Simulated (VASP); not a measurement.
Set up this calculation in VASP 6.6.1, as the native input.

- Task: single point
- Functional: PBE
- Potentials or basis: VASP PAW PBE potentials, release 64 (Li_sv, Zr_sv, Mo_sv)
- Cutoff: 520 eV
- k mesh: 6 × 6 × 4
- Occupations: gaussian, width 0.1 eV
- Spin: no spin polarisation
- Dipole correction: no
- Further INCAR settings: ALGO = Normal; EDIFF = 1e-06; NBANDS = 28

The structure of LiZr2Mo lies in POSCAR:

```
LiZr2Mo
1.0
    4.6873485088      0.0000000034      0.0000000000
   -2.3436742573      4.0593628833      0.0000000000
    0.0000000000      0.0000000000      4.1946621729
Li Zr Mo
1 2 1
Direct
    0.0000000000      0.0000000000      0.0000000000
    0.3333333333      0.6666666667      0.0000000000
    0.6666666667      0.3333333333      0.0000000000
    0.0000000000      0.0000000000      0.5000000000
```

The cell was generated, and may not be a known phase.

These files were run (other wordings do the same):

INCAR

```
SYSTEM = LiZr2Mo
PREC = Accurate
ENCUT = 520
EDIFF = 1E-6
ISMEAR = 0
SIGMA = 0.1
LREAL = .False.
LASPH = .True.
NELM = 100
ALGO = Normal
ISIF = 2
LWAVE = .False.
LCHARG = .False.
GGA = PE
NBANDS = 28
```

KPOINTS

```
regular mesh
0
Gamma
  6 6 4
  0 0 0
```

Potentials or basis: VASP PAW PBE potentials, release 64 (Li_sv, Zr_sv, Mo_sv).

Run with:

```bash
$ cat potpaw_PBE.64/Li_sv/POTCAR potpaw_PBE.64/Zr_sv/POTCAR potpaw_PBE.64/Mo_sv/POTCAR > POTCAR
$ mpirun -np 1 vasp_std > vasp.out
```

Results of the run:

The band gap on the k mesh is zero (an odd number of electrons rules out a gap without spin polarisation).

Caveat: the k points lie up to 0.37 Å⁻¹ apart, too coarse for converged energies and pressures of a metal.

Run time: 43 s on 1 thread of Intel(R) Xeon(R) Platinum 8259CL CPU @ 2.50GHz (Skylake/Cascade Lake) (shared host), peak memory 0.21 GiB.
